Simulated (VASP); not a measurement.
Crystal: SrHgN.

```
CELL_PARAMETERS angstrom
5.06056 0.00000 0.00000
0.00000 5.06056 0.00000
0.00000 0.00000 4.50881
ATOMIC_POSITIONS crystal
Sr 0.50000 0.50000 0.00000
Hg 0.00000 0.00000 0.00000
N 0.50000 0.50000 0.50000
```

The cell was generated, and may not be a known phase.

| Quantity | Value |
| --- | --- |
| Program | VASP 6.6.1 |
| Task | relaxation of cell and atoms |
| Functional | PBE |
| Potentials or basis | VASP PAW PBE potentials, release 64 (Sr_sv, Hg, N) |
| Cutoff | 600 eV |
| k mesh | 10 × 10 × 10 |
| Occupations | gaussian, width 0.1 eV |
| Spin | no spin polarisation |

At the start: pressure -0.7 GPa; volume 38.49 Å³/atom.

Where does the relaxation end?

Over 12 steps the energy falls by 17.6 meV/atom and the volume is 39.62 Å³/atom (+2.9 %); space group P4/mmm (No. 123, to 0.1 Å) before and after.

The path:
```tsv
step	energy change (eV)	largest force (eV/Å)	pressure (GPa)	volume (Å³)
1	0.0000	0.0000	-0.65	115.47
2	-0.0409	0.0000	-0.05	112.82
3	-0.0450	0.0000	0.37	111.63
4	-0.0451	0.0000	0.27	111.86
5	-0.0452	0.0000	0.29	111.79
6	-0.0474	0.0000	0.25	112.85
7	-0.0517	0.0000	0.13	116.04
8	-0.0510	0.0000	-0.04	122.56
9	-0.0527	0.0000	0.04	119.04
10	-0.0527	0.0000	0.05	118.70
11	-0.0526	0.0000	-0.09	119.16
12	-0.0528	0.0000	0.01	118.87
```

Final structure:
```
Sr Hg N
1.0
     5.24490    0.00000    0.00000
     0.00000    5.24490    0.00000
     0.00000    0.00000    4.32105
Sr Hg N
1 1 1
Direct
  0.50000 0.50000 0.00000
  0.00000 0.00000 0.00000
  0.50000 0.50000 0.50000
```

Cost: the PBE cell relaxation behind this (3 atoms in its input) took 49 min of wall time on one MPI rank of virtual AMD Turin. Launch command: `mpirun -np 1 vasp_std > vasp.out`. The host was shared, so the time is rough.
